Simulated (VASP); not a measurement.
Runs of VASP 6.6.1 on Al2Cu. The structure is that of space group I4/mcm (No. 140), or close to it. The cells are those of the table. 

```csv
cell,further INCAR settings,gap on the mesh (eV),pressure (GPa),largest force (eV/Å)
"a = 5.039 Å, angles 103.6, 103.6, 122.0°, 6 atoms",ALGO = Fast; EDIFF = 1e-06; NBANDS = 26,none,-5.0,0.04
"a = 4.989 Å, angles 105.3, 105.3, 118.2°, 6 atoms",ALGO = Fast; EDIFF = 1e-06; NBANDS = 26,none,(b),0.13
"a = 5.013 Å, angles 104.9, 104.9, 119.1°, 6 atoms",ALGO = Fast; EDIFF = 1e-06; NBANDS = 26,none,-4.9,0.08
"a = 5.068 Å, angles 102.3, 102.3, 124.9°, 6 atoms",ALGO = Fast; EDIFF = 1e-07; NBANDS = 26,none,-4.2,0.15
"a = 5.053 Å, angles 103.0, 103.0, 123.5°, 6 atoms",ALGO = Fast; EDIFF = 1e-06; NBANDS = 26,none,-4.7,0.11
"a = 5.027 Å, angles 103.4, 103.4, 122.5°, 6 atoms",ALGO = Fast; EDIFF = 1e-07; NBANDS = 26,none,(c),0.07
"a = 5.042 Å, angles 102.7, 102.7, 124.0°, 6 atoms",ALGO = Fast; EDIFF = 1e-07; NBANDS = 26,none,-3.8,0.13
"a = 5.079 Å, angles 102.6, 102.6, 124.4°, 6 atoms",ALGO = Fast; EDIFF = 1e-06; NBANDS = 26,none,-5.2,0.13
"a = 5.026 Å, angles 104.2, 104.2, 120.6°, 6 atoms",ALGO = Fast; EDIFF = 1e-06; NBANDS = 26,none,-5.0,0.02
"a = 5.013 Å, angles 104.0, 104.0, 121.1°, 6 atoms",ALGO = Fast; EDIFF = 1e-07; NBANDS = 26,none,-4.2,0.01
"a = 5.051 Å, angles 103.8, 103.8, 121.6°, 6 atoms",ALGO = Fast; EDIFF = 1e-06; NBANDS = 26,none,-5.7,0.02
"a = 5.025 Å, angles 105.1, 105.1, 118.7°, 6 atoms",ALGO = Fast; EDIFF = 1e-06; NBANDS = 26,none,(a),0.11
```

Alike in all rows: task single point; level PBE; potentials or basis VASP PAW PBE potentials, release 64 (Al, Cu); no spin polarisation; k mesh 10 × 10 × 10; cutoff (eV) 520; smearing gaussian 0.15 eV.

Task: Estimate the missing entries.

Result: (a) -5.6; (b) -4.0; (c) -4.1.

Caveats: the cell stands under tension (at least some runs); the stress differs along the axes, from -8 to 4 GPa (at least some runs); the stress differs along the axes, from -7 to 0 GPa (at least some runs); the stress differs along the axes, from -7 to 2 GPa (at least some runs); the stress differs along the axes, from -8 to 2 GPa (at least some runs).

A gap of «none» marks levels without a gap at the run's occupations.

Run times: 12 timed runs behind this (PBE single point; inputs of 6 atoms) took 7.6 to 11 min of wall time each (median 8.6 min), on one MPI rank of AMD EPYC 7R43 (Zen 3) or Intel Xeon 6975P-C (Granite Rapids). Launch command: `mpirun -np 1 vasp_std > vasp.out`. The hosts were shared with other jobs.
